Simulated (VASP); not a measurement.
Runs of VASP 6.6.1 on SnTe. The structure is that of space group Fm-3m (No. 225), or close to it. The cells are those of the table. 

```tsv
task	cell	k mesh	cutoff (eV)	gap on the mesh (eV)	pressure (GPa)
relaxation of the atoms	atoms relaxed from a = 4.456 Å, angles 60.0°, 2 atoms	8 × 8 × 8	450	0.14	-0.3
single point	a = 4.447 Å, angles 60.0°, 2 atoms	8 × 8 × 8	500	0.16	0.0
relaxation of the atoms	atoms relaxed from a = 4.426 Å, angles 60.0°, 2 atoms	8 × 8 × 8	450	(a)	0.7
electric field gradients	a = 4.456 Å, angles 60.0°, 2 atoms	9 × 9 × 9	400	-	-0.3
```

Alike in all rows: level PBEsol; potentials or basis VASP PAW PBE potentials, release 64 (Sn_d, Te); no spin polarisation; smearing fermi-dirac 0.02 eV.

Question: Estimate the missing entries.

Answer: (a) 0.20.

Caveats: the PAW data sets were made with another functional, which shifts forces and pressure a little; spin-orbit coupling is left out, which moves the levels of the heavy elements; semilocal functionals underestimate gaps, and a narrow one can read as zero (at least some runs); the relaxation stopped at its first step, so nothing moved (at least some runs).

A k mesh can miss the band edges, and the runs leave out spin-orbit coupling on Sn, Te.

Time and hardware: 4 timed runs behind this (inputs of 2 atoms) needed 17 to 30 s of wall time each, on one MPI rank of Intel Xeon 8481C. Among them: PBEsol single point, 17 s; PBEsol relaxation (2 runs), 17 to 19 s each. Launch command: `mpirun -np 1 vasp_std > vasp.out`. The times give a sense of scale, and aren't a controlled comparison. The hosts were shared with other jobs.
